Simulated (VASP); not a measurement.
# SiN (Pmna) in VASP: a series of runs, part 2 of 2

VASP 6.6.1.

## Step 5: Single point, PBE, collinear spin, ferromagnetic start

The input, INCAR:

```
SYSTEM = SiN
PREC     = Accurate       ! precision mode
ENCUT    = 520            ! plane-wave cutoff, eV
EDIFF    = 1E-7           ! SCF threshold, eV
ISMEAR   = 0              ! smearing method
SIGMA    = 0.1            ! smearing width, eV
LREAL    = .False.        ! projectors in reciprocal space
LASPH    = .True.         ! aspherical terms in the spheres
NELM     = 150            ! most SCF steps
ALGO     = Normal         ! electronic algorithm
ISIF     = 2              ! what is computed and relaxed
LWAVE    = .False.        ! write WAVECAR
LCHARG   = .True.         ! write CHGCAR
ISPIN    = 2              ! spin polarisation
MAGMOM   = 0 0 0 0 1 1 1 1 ! initial moments
LORBIT   = 11             ! projections on sites
GGA      = PE             ! functional
LELF     = .True.         ! ELF
LVHAR    = .True.       
NBANDS   = 32             ! bands
```

The input, KPOINTS:

```
Automatic mesh
0
Gamma
  4 4 6
  0 0 0
```

The input, POSCAR:

```
SiN
1.0
    5.5685749900      0.0000000000      0.0000000000
    0.0000000000      4.1687491600      0.0000000000
    0.0000000000      0.0000000000      2.7137449400
Si N
4 4
Direct
    0.2500000000      0.3832403400      0.2500000000
    0.2500000000      0.6167596600      0.7500000000
    0.7500000000      0.6167596600      0.7500000000
    0.7500000000      0.3832403400      0.2500000000
    0.0000000000      0.1697209300      0.1690973500
    0.5000000000      0.8302790700      0.6690973500
    0.5000000000      0.1697209300      0.3309026500
    0.0000000000      0.8302790700      0.8309026500
```

Potentials or basis: VASP PAW PBE potentials, release 64 (Si, N).

Launch:

```sh
$ cat potpaw_PBE.64/Si/POTCAR potpaw_PBE.64/N/POTCAR > POTCAR
$ mpirun -np 1 vasp_std > vasp.out
```

OUTCAR:

```text
SYSTEM = SiN
   PREC = Accurate
   ENCUT = 520
   EDIFF = 1E-7
   ISMEAR = 0
   LREAL = .False.
   LASPH = .True.
   NELM = 150
   ISIF = 2
   ISPIN = 2
   LORBIT = 11
   GGA = PE

 ion  position               nearest neighbor table
   1  0.250  0.383  0.250-   5 1.67   7 1.67   2 1.67   2 1.67   4 2.78   4 2.78
   2  0.250  0.617  0.750-   6 1.67   8 1.67   1 1.67   1 1.67   3 2.78   3 2.78
   3  0.750  0.617  0.750-   6 1.67   8 1.67   4 1.67   4 1.67   2 2.78   2 2.78
   4  0.750  0.383  0.250-   5 1.67   7 1.67   3 1.67   3 1.67   1 2.78   1 2.78
   5  0.000  0.170  0.169-   1 1.67   4 1.67   8 1.69
   6  0.500  0.830  0.669-   2 1.67   3 1.67   7 1.69
   7  0.500  0.170  0.331-   1 1.67   4 1.67   6 1.69
   8  0.000  0.830  0.831-   2 1.67   3 1.67   5 1.69

  LATTYP: Found a simple orthorhombic cell.
 ALAT       =     2.7137449400
 B/A-ratio  =     1.5361610071
 C/A-ratio  =     2.0519890827

  Lattice vectors:

 A1 = (   0.0000000000,   0.0000000000,  -2.7137449400)
 A2 = (   0.0000000000,   4.1687491600,   0.0000000000)
 A3 = (   5.5685749900,   0.0000000000,   0.0000000000)

Analysis of symmetry for initial positions (statically):
=====================================================================
 Subroutine PRICEL returns:
 Original cell was already a primitive cell.

 Routine SETGRP: Setting up the symmetry group for a
 simple orthorhombic supercell.

 Subroutine GETGRP returns: Found  8 space group operations
 (whereof  4 operations were pure point group operations)
 out of a pool of  8 trial point group operations.

The static configuration has the point symmetry C_2h.
 The point group associated with its full space group is D_2h.

Analysis of symmetry for dynamics (positions and initial velocities):
=====================================================================
 Subroutine PRICEL returns:
[... 204 lines left out ...]
      6      -0.4323      1.00000
[... 781 lines left out ...]
     29      22.1090      0.00000
     30      22.8046      0.00000

 [... further k-points ...]

 spin component 2

 k-point     1 :       0.0000    0.0000    0.0000
  band No.  band energies     occupation
      1      -8.7875      1.00000
      2      -6.6851      1.00000
      3      -3.6387      1.00000
      4      -2.2333      1.00000
      5      -2.1589      1.00000
      6      -0.4323      1.00000
[... 781 lines left out ...]
     29      22.1091      0.00000
     30      22.8046      0.00000

 [... further k-points ...]

 [bands above 30 left out]

------------------------ aborting loop because EDIFF is reached ----------------------------------------

  FORCE on cell =-STRESS in cart. coord.  units (eV):
  Direction    XX          YY          ZZ          XY          YZ          ZX
  --------------------------------------------------------------------------------------
  -------------------------------------------------------------------------------------
  Total       28.9937922     73.6681381    124.4341065      0.0000000     -0.0000000      0.0000000
  in kB      737.3891470   1873.5764239   3164.6898429      0.0000000     -0.0000000      0.0000000
  external PRESSURE =    1925.2184713 kB  Pullay stress =       0.0000000 kB

 VOLUME and BASIS-vectors are now :
 -----------------------------------------------------------------------------
  energy-cutoff  :      520.00
  volume of cell :       63.00
      direct lattice vectors                 reciprocal lattice vectors
     5.568574990  0.000000000  0.000000000     0.179579157  0.000000000  0.000000000
     0.000000000  4.168749160  0.000000000     0.000000000  0.239880108  0.000000000
     0.000000000  0.000000000  2.713744940     0.000000000  0.000000000  0.368494469

 POSITION                                       TOTAL-FORCE (eV/Angst)
 -----------------------------------------------------------------------------------
      1.39214      1.59763      0.67844         0.000000    -27.596324     -0.000000
      1.39214      2.57112      2.03531        -0.000000     27.596324     -0.000000
      4.17643      2.57112      2.03531         0.000000     27.596324      0.000000
      4.17643      1.59763      0.67844         0.000000    -27.596324      0.000000
      0.00000      0.70752      0.45889         0.000000     -3.771711     -1.647863
      2.78429      3.46123      1.81576         0.000000      3.771711     -1.647863
      2.78429      0.70752      0.89799         0.000000     -3.771711      1.647863
      0.00000      3.46123      2.25486         0.000000      3.771711      1.647863
 -----------------------------------------------------------------------------------
    total drift:                                0.000000      0.000000      0.000000

  FREE ENERGIE OF THE ION-ELECTRON SYSTEM (eV)
  ---------------------------------------------------
  free  energy   TOTEN  =       -26.7623067472 eV

  energy  without entropy=      -26.7540744731  energy(sigma->0) =      -26.75819061

 total charge

# of ion       s       p       d       tot
------------------------------------------
    1        0.923   1.528   0.000   2.451
    2        0.923   1.528   0.000   2.451
    3        0.923   1.528   0.000   2.451
    4        0.923   1.528   0.000   2.451
    5        1.279   2.570   0.000   3.849
    6        1.279   2.570   0.000   3.849
    7        1.279   2.570   0.000   3.849
    8        1.279   2.570   0.000   3.849
--------------------------------------------------
tot          8.808  16.392   0.000  25.200

 magnetization (x)

# of ion       s       p       d       tot
------------------------------------------
    1       -0.000  -0.000   0.000  -0.000
    2       -0.000  -0.000   0.000  -0.000
    3       -0.000  -0.000   0.000  -0.000
    4       -0.000  -0.000   0.000  -0.000
    5        0.000  -0.000   0.000   0.000
    6        0.000  -0.000   0.000   0.000
    7        0.000  -0.000   0.000   0.000
    8        0.000  -0.000   0.000   0.000
--------------------------------------------------
tot          0.000  -0.000   0.000  -0.000
```

Run time: 92 s. Hardware: 1 thread of AMD EPYC 7R13 (Zen 3), shared host; peak memory 0.21 GiB.

What came out:

| Property | Result |
| --- | --- |
| Free energy | -26.7623 eV |
| Pressure | 192.5 GPa |
| Largest force | 27.596 eV/Å |
| Band gap on the k mesh | zero (filled and empty bands overlap) |
| Net moment | 0.00 μB per cell |
| Valence electrons inside the program's atomic spheres | Si 2.45; N 3.85 |

Forces in eV/Å, atoms in the order of the input:
```
Si    0.000 -27.596   0.000
Si    0.000  27.596   0.000
Si    0.000  27.596   0.000
Si    0.000 -27.596   0.000
N     0.000  -3.772  -1.648
N     0.000   3.772  -1.648
N     0.000  -3.772   1.648
N     0.000   3.772   1.648
```

Caveat: the k points lie up to 0.39 Å⁻¹ apart, too coarse for converged energies and pressures of a metal; forces of over 1 eV/Å act on the atoms, so gaps and moduli don't describe the material at rest.

## Step 6: Single point, PBE

This run uses another cell than the first one, of 11.60 Å³/atom.

The input, INCAR:

```
SYSTEM = SiN
PREC     = Accurate       ! precision mode
ENCUT    = 520            ! plane-wave cutoff, eV
EDIFF    = 1E-6           ! SCF threshold, eV
ISMEAR   = 0              ! smearing method
SIGMA    = 0.02           ! smearing width, eV
LREAL    = .FALSE.        ! projectors in reciprocal space
LASPH    = .TRUE.         ! aspherical terms in the spheres
NELM     = 80             ! most SCF steps
ALGO     = Normal         ! electronic algorithm
ISIF     = 2              ! what is computed and relaxed
LWAVE    = .FALSE.        ! write WAVECAR
LCHARG   = .FALSE.        ! write CHGCAR
GGA      = PE             ! functional
NBANDS   = 28             ! bands
```

The input, KPOINTS:

```
regular mesh
0
G
  6 8 8
  0 0 0
```

The input, POSCAR:

```
SiN
1.0
    5.8216494291      0.0000000000      0.0000000000
    0.0000000000      3.9804287280      0.0000000000
    0.0000000000      0.0000000000      4.0061407140
Si N
4 4
Direct
    0.2500000000      0.3388352842      0.2500000000
    0.2500000000      0.6611647158      0.7500000000
    0.7500000000      0.6611647158      0.7500000000
    0.7500000000      0.3388352842      0.2500000000
    0.0000000000      0.0955008640      0.1580081143
    0.5000000000      0.9044991360      0.6580081143
    0.5000000000      0.0955008640      0.3419918857
    0.0000000000      0.9044991360      0.8419918857
```

Potentials or basis: VASP PAW PBE potentials, release 64 (Si, N).

Launch:

```sh
$ cat potpaw_PBE.64/Si/POTCAR potpaw_PBE.64/N/POTCAR > POTCAR
$ mpirun -np 1 vasp_std > vasp.out
```

OUTCAR:

```text
SYSTEM = SiN
   PREC = Accurate
   ENCUT = 520
   EDIFF = 1E-6
   ISMEAR = 0
   LREAL = .FALSE.
   LASPH = .TRUE.
   NELM = 80
   ISIF = 2
   GGA = PE

 ion  position               nearest neighbor table
   1  0.250  0.339  0.250-   5 1.79   7 1.79   2 2.38   2 2.38   4 2.91   4 2.91
   2  0.250  0.661  0.750-   6 1.79   8 1.79   1 2.38   1 2.38   3 2.91   3 2.91
   3  0.750  0.661  0.750-   6 1.79   8 1.79   4 2.38   4 2.38   2 2.91   2 2.91
   4  0.750  0.339  0.250-   5 1.79   7 1.79   3 2.38   3 2.38   1 2.91   1 2.91
   5  0.000  0.096  0.158-   8 1.48   4 1.79   1 1.79
   6  0.500  0.904  0.658-   7 1.48   3 1.79   2 1.79
   7  0.500  0.096  0.342-   6 1.48   4 1.79   1 1.79
   8  0.000  0.904  0.842-   5 1.48   3 1.79   2 1.79

  LATTYP: Found a simple orthorhombic cell.
 ALAT       =     3.9804287280
 B/A-ratio  =     1.0064596022
 C/A-ratio  =     1.4625684385

  Lattice vectors:

 A1 = (   0.0000000000,   3.9804287280,   0.0000000000)
 A2 = (   0.0000000000,   0.0000000000,   4.0061407140)
 A3 = (   5.8216494291,   0.0000000000,   0.0000000000)

Analysis of symmetry for initial positions (statically):
[... 188 lines left out ...]
 E-fermi :   7.8794     XC(G=0): -10.8266

 val. band max:        7.7503640712   @ k =   0.5000   0.0000   0.5000
 cond. band min:       8.5834286990   @ k =   0.0000   0.0000   0.0000
 fundamental gap:      0.8330646278
 Fermi energy:         7.8794238082

 k-point     1 :       0.0000    0.0000    0.0000
  band No.  band energies     occupation
      1     -12.2678      2.00000
      2     -11.3691      2.00000
      3      -6.6382      2.00000
      4      -5.4922      2.00000
      5      -3.7949      2.00000
      6      -2.8442      2.00000
[... 733 lines left out ...]
     27      14.2741      0.00000
     28      14.2741      0.00000

 [... further k-points ...]
[... 5 lines left out ...]
  --------------------------------------------------------------------------------------
  -------------------------------------------------------------------------------------
  Total       -0.1039610     -0.1062693     -0.0719905      0.0000000      0.0000000      0.0000000
  in kB       -1.7942330     -1.8340710     -1.2424633      0.0000000      0.0000000      0.0000000
  external PRESSURE =      -1.6235891 kB  Pullay stress =       0.0000000 kB

 VOLUME and BASIS-vectors are now :
 -----------------------------------------------------------------------------
  energy-cutoff  :      520.00
  volume of cell :       92.83
      direct lattice vectors                 reciprocal lattice vectors
     5.821649429  0.000000000  0.000000000     0.171772624  0.000000000  0.000000000
     0.000000000  3.980428728  0.000000000     0.000000000  0.251229219  0.000000000
     0.000000000  0.000000000  4.006140714     0.000000000  0.000000000  0.249616794

 POSITION                                       TOTAL-FORCE (eV/Angst)
 -----------------------------------------------------------------------------------
      1.45541      1.34871      1.00154         0.000000     -0.012817      0.000000
      1.45541      2.63172      3.00461        -0.000000      0.012817     -0.000000
      4.36624      2.63172      3.00461        -0.000000      0.012817     -0.000000
      4.36624      1.34871      1.00154         0.000000     -0.012817      0.000000
      0.00000      0.38013      0.63300         0.000000      0.039520      0.018841
      2.91082      3.60029      2.63607         0.000000     -0.039520      0.018841
      2.91082      0.38013      1.37007         0.000000      0.039520     -0.018841
      0.00000      3.60029      3.37314         0.000000     -0.039520     -0.018841
 -----------------------------------------------------------------------------------
    total drift:                               -0.000000     -0.000000      0.000000

  FREE ENERGIE OF THE ION-ELECTRON SYSTEM (eV)
  ---------------------------------------------------
  free  energy   TOTEN  =       -54.3019769687 eV

  energy  without entropy=      -54.3019769687  energy(sigma->0) =      -54.30197697
```

OSZICAR:

```text
N       E                     dE             d eps       ncg     rms          rms(c)
DAV:   1     0.125081865347E+03    0.12508E+03   -0.16821E+04  5600   0.116E+03
DAV:   2    -0.474266458312E+02   -0.17251E+03   -0.16454E+03  7180   0.225E+02
DAV:   3    -0.584127426268E+02   -0.10986E+02   -0.10879E+02  7104   0.578E+01
DAV:   4    -0.585519493391E+02   -0.13921E+00   -0.13891E+00  7052   0.701E+00
DAV:   5    -0.585539378001E+02   -0.19885E-02   -0.19877E-02  6952   0.791E-01    0.162E+01
DAV:   6    -0.544412298383E+02    0.41127E+01   -0.13117E+01  6960   0.208E+01    0.885E+00
DAV:   7    -0.543485448087E+02    0.92685E-01   -0.12741E+00  6576   0.678E+00    0.385E+00
DAV:   8    -0.543036823101E+02    0.44862E-01   -0.14102E-01  7072   0.224E+00    0.147E+00
DAV:   9    -0.543018698048E+02    0.18125E-02   -0.28176E-02  6712   0.103E+00    0.247E-01
DAV:  10    -0.543018971947E+02   -0.27390E-04   -0.18751E-03  7044   0.272E-01    0.117E-01
DAV:  11    -0.543019823718E+02   -0.85177E-04   -0.59817E-04  6888   0.143E-01    0.330E-02
DAV:  12    -0.543019734979E+02    0.88738E-05   -0.72275E-05  6312   0.552E-02    0.123E-02
DAV:  13    -0.543019770586E+02   -0.35606E-05   -0.58861E-06  6300   0.153E-02    0.402E-03
DAV:  14    -0.543019769687E+02    0.89900E-07   -0.77802E-07  3604   0.559E-03
   1 F= -.54301977E+02 E0= -.54301977E+02  d E =-.529829E-22
```

stdout:

```text
POSCAR found type information on POSCAR SiN
 POSCAR found :  2 types and       8 ions
 scaLAPACK will be used
 LDA part: xc-table for (Slater+PW92), standard interpolation
 POSCAR, INCAR and KPOINTS ok, starting setup
 FFT: planning ... GRIDC
 FFT: planning ... GRID_SOFT
 FFT: planning ... GRID
 WAVECAR not read
 entering main loop
```

Run time: 2.3 min. Hardware: 1 thread of AMD EPYC 7R13 (Zen 3), shared host; peak memory 0.29 GiB.

What came out:

```
Free energy            : -54.3020 eV
Pressure               : -0.2 GPa
Largest force          : 0.044 eV/Å
Band gap on the k mesh : 0.83 eV (least direct gap 1.40 eV)
```

Forces on the atoms (eV/Å):
```
Si   0.000 -0.013  0.000
Si   0.000  0.013  0.000
Si   0.000  0.013  0.000
Si   0.000 -0.013  0.000
N    0.000  0.040  0.019
N    0.000 -0.040  0.019
N    0.000  0.040 -0.019
N    0.000 -0.040 -0.019
```

A k mesh can miss the band edges.

## Step 7: Overview

| task | spin | cell | k mesh | cutoff (eV) | smearing | gap on the mesh (eV) | pressure (GPa) | largest force (eV/Å) |
| --- | --- | --- | --- | --- | --- | --- | --- | --- |
| single point | off | a = 5.569, b = 4.169, c = 2.714 Å, 8 atoms, atomic positions A | 4 × 4 × 6 | 520 | gaussian 0.1 eV | none | 192.5 | 27.60 |
| single point | off | a = 5.820, b = 3.982, c = 4.004 Å, 8 atoms, atomic positions B | 4 × 4 × 6 | 520 | gaussian 0.1 eV | 0.84 | -0.1 | 0.04 |
| relaxation of cell and atoms | off | relaxed from a = 5.569, b = 4.169, c = 2.714 Å, 8 atoms, atomic positions A | 4 × 4 × 6 | 600 | gaussian 0.1 eV | none | 0.0 | 0.04 |
| single point | collinear, ferromagnetic start | a = 5.569, b = 4.169, c = 2.714 Å, 8 atoms, atomic positions A | 4 × 4 × 6 | 520 | gaussian 0.1 eV | none | 192.5 | 27.60 |
| single point | off | a = 5.822, b = 3.980, c = 4.006 Å, 8 atoms, atomic positions C | 6 × 8 × 8 | 520 | gaussian 0.02 eV | 0.83 | -0.2 | 0.04 |

Alike in all rows: level PBE; potentials or basis VASP PAW PBE potentials, release 64 (Si, N).

Caveats: some runs use coarse meshes; forces of over 1 eV/Å act on the atoms, so gaps and moduli don't describe the material at rest (at least some runs); the volume moved by over 15 % at a fixed basis, so the end points are rough (at least some runs).

Absolute energies hang on the potentials; compare differences alone.

The gap in the log of VASP goes by the Fermi energy; the results here count the filled bands.